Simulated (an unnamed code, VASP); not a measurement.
Two plane-wave programs on Mg2Si

Contents of INCAR:

```
SYSTEM = Mg2Si
PREC = Accurate
ENCUT = 600
EDIFF = 1E-6
ISMEAR = -1
SIGMA = 0.05
LREAL = .False.
LASPH = .True.
NELM = 120
ALGO = Normal
ISIF = 2
LWAVE = .False.
LCHARG = .True.
GGA = PE
LELF = .True.
LVHAR = .True.
NBANDS = 11
GGA_COMPAT = .False.
```

KPOINTS

```
regular mesh
0
Gamma
  6 6 6
  0 0 0
```

POSCAR

```
Mg2Si
1.0
    0.0000000000      3.1689705500      3.1689705500
    3.1689705500      0.0000000000      3.1689705500
    3.1689705500      3.1689705500      0.0000000000
Mg Si
2 1
Direct
    0.2500000000      0.2500000000      0.2500000000
    0.7500000000      0.7500000000      0.7500000000
    0.0000000000      0.0000000000      0.0000000000
```

Input for the unnamed code:

```yaml
crystal:
  lattice:
    - [0.0, 3.16897055, 3.16897055]
    - [3.16897055, 0.0, 3.16897055]
    - [3.16897055, 3.16897055, 0.0]
  atoms:
    - { symbol: Mg, position: [0.25, 0.25, 0.25] }
    - { symbol: Mg, position: [0.75, 0.75, 0.75] }
    - { symbol: Si, position: [0.0, 0.0, 0.0] }
kpoints:
  mp_grid: { grid: [6, 6, 6] }
hamiltonian:
  xc: pbe
scf:
  occupations: { method: fermi_dirac, width: 0.05 }
  n_extra_bands: 4
output:
  forces: true
  stress: true
  eigenvalues: true
```

Alike in both runs: task single point; functional PBE; k mesh 6 × 6 × 6; occupations fermi-dirac, width 0.05 eV; no spin polarisation.

|  | VASP | unnamed code |
| --- | --- | --- |
| version | VASP 6.6.1 | unnamed code |
| potentials or method | VASP PAW PBE potentials, release 64 (Mg, Si) | plane waves |
| plane-wave cutoff (eV) | 600 | 420 |
| valence electrons in the cell | 8 | 24 |

```tsv
	VASP	unnamed code	unnamed code less VASP
pressure (GPa)	0.5	0.7	+0.13
```

VASP's potentials hold 8 valence electrons a cell and the unnamed code's 24, so a difference there can come from the potentials and not from the codes.

Cost of the runs:

- unnamed code: 0.35 s of wall time on 4 threads of an Arm Neoverse V2, started by `dft run input.yaml --threads 4 --pin off --max-ram 5529MiB --backend cpu --events-out ev --progress --plain --runs-dir out`.

Each run was timed once on a shared host, so it is rough. A time includes anything else that the run computed. The unnamed code was a development build. These times show the scale of the cost.
